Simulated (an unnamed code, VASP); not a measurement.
# AlRu: VASP beside the unnamed code

```xyz
2
Lattice="2.9916 0.0000 0.0000 0.0000 2.9916 0.0000 0.0000 0.0000 2.9617" Properties=species:S:1:pos:R:3 pbc="T T T"
Al    0.0000    0.0000    0.0000
Ru    1.4958    1.4958    1.4808
```

Change from the starting cell: zz strain of -1 %.

Alike in both runs: task electric field gradients; functional PBEsol; k mesh 12 × 12 × 12; occupations fermi-dirac, width 0.05 eV; no spin polarisation.

|  | VASP | unnamed code |
| --- | --- | --- |
| version | VASP 6.6.1 | unnamed code |
| potentials or method | VASP PAW PBE potentials, release 64 (Al, Ru_pv), cutoff 400 eV | all-electron PAW with datasets made for the crystal, scalar-relativistic |

```csv
,VASP,unnamed code,unnamed code less VASP
pressure (GPa),-1.6,-1.3,+0.29
"traceless stress, the component that is largest in VASP (GPa)",1.23,1.23,-0.002
size of Vzz on the site where it differs most (V/Å²),6.3,6.3,-0.06
```

VASP's potentials were made for PBE, not for PBEsol. The unnamed code ran all-electron here, and VASP with PAW potentials.

How long it took:

- unnamed code: 11 s of wall time on 1 thread of an Arm Neoverse V2, started by `dft run input.yaml --threads 1 --pin off --max-ram 3072MiB --backend cpu --events-out ev --progress --plain --runs-dir out`.

Each time is that of a single run on a shared host, so it is rough. A run may also have computed things that aren't shown. The unnamed code was a development build. These times show the scale of the cost.
